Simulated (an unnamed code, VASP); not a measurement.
**AlB2Ru3 in VASP and in the unnamed code**

File INCAR:

```
PREC = Accurate ; ENCUT = 600
EDIFF = 1E-6 ; ISMEAR = 0
SIGMA = 0.1 ; LREAL = False
LASPH = True ; NELM = 100
ALGO = Normal ; ISIF = 3
LWAVE = False ; LCHARG = False
GGA = PE ; IBRION = 2
NSW = 90 ; EDIFFG = -0.04
```

File KPOINTS:

```
regular mesh
0
Gamma
  6 6 2
```

File POSCAR:

```
AlB2Ru3
1.0
    3.0032016500      0.0000000000      0.0000000000
    0.0000000000      3.0032016500      0.0000000000
    0.0000000000      0.0000000000      9.5096791600
Al B Ru
1 2 3
Direct
    0.0000000000      0.0000000000      0.0000000000
    0.0000000000      0.0000000000      0.3334420000
    0.0000000000      0.0000000000      0.6665580000
    0.5000000000      0.5000000000      0.1787200000
    0.5000000000      0.5000000000      0.5000000000
    0.5000000000      0.5000000000      0.8212800000
```

Input for the unnamed code:

```yaml
crystal:
  lattice:
    - [3.00320165, 0.0, 0.0]
    - [0.0, 3.00320165, 0.0]
    - [0.0, 0.0, 9.50967916]
  atoms:
    - { symbol: Al, position: [0.0, 0.0, 0.0] }
    - { symbol: B, position: [0.0, 0.0, 0.333442] }
    - { symbol: B, position: [0.0, 0.0, 0.666558] }
    - { symbol: Ru, position: [0.5, 0.5, 0.17872] }
    - { symbol: Ru, position: [0.5, 0.5, 0.5] }
    - { symbol: Ru, position: [0.5, 0.5, 0.82128] }
basis:
  ecutwfc: 420
kpoints:
  mp_grid: { grid: [6, 6, 2] }
hamiltonian:
  xc: pbe
scf:
  occupations: { method: gaussian, width: 0.1 }
  lower_state_search: "off"
output:
  forces: true
  stress: true
  eigenvalues: true
relax:
  adjacent_minimum: "off"
  f_tol: 0.04
  max_steps: 70
  cell: { stress_tol: 0.4 }
```

Change from the starting cell: species swapped into the Pr3MgAl2 type (P4/mmm, No. 123).

Alike in both runs: task relaxation of cell and atoms; functional PBE; k mesh 6 × 6 × 2; occupations gaussian, width 0.1 eV; no spin polarisation.

|  | VASP | unnamed code |
| --- | --- | --- |
| version | VASP 6.6.1 | unnamed code |
| potentials or method | VASP PAW PBE potentials, release 64 (Al, B, Ru_pv), cutoff 600 eV | scalar-relativistic, plane waves, PAW |
| valence electrons in the cell | 51 | 57 |

```tsv
	VASP	unnamed code	unnamed code less VASP
gap on the k mesh at the Fermi level, each at its own relaxed structure (eV)	none	none	-
relaxed volume (Å³/atom)	11.09	11.10	+0.005
relaxed cell length with the largest relative difference (Å)	8.698	8.712	+0.0141
```

A gap of «none» marks a metal or a gap that the smearing closes. VASP's potentials hold 51 valence electrons a cell and the unnamed code's 57, so a difference there can come from the potentials and not from the codes.

Noted on VASP's run: the volume moved by over 15 %.

Run times:

|  | VASP | unnamed code |
| --- | --- | --- |
| wall time | not given | 22 s |
| run on | 1 core | 1 thread |
| processor | Intel Xeon Platinum 8488C (Sapphire Rapids) | Arm Neoverse V2 |
| launch command | `mpirun -np 1 vasp_std > vasp.out` | `dft run input.yaml --threads 1 --pin off --max-ram 2560MiB --backend cpu --events-out ev --progress --plain --runs-dir out` |

Each time is that of a single run on a host shared with other jobs, which can slow it. The unnamed code's time covers its whole relaxation, of 7 steps. The unnamed code was a development build.
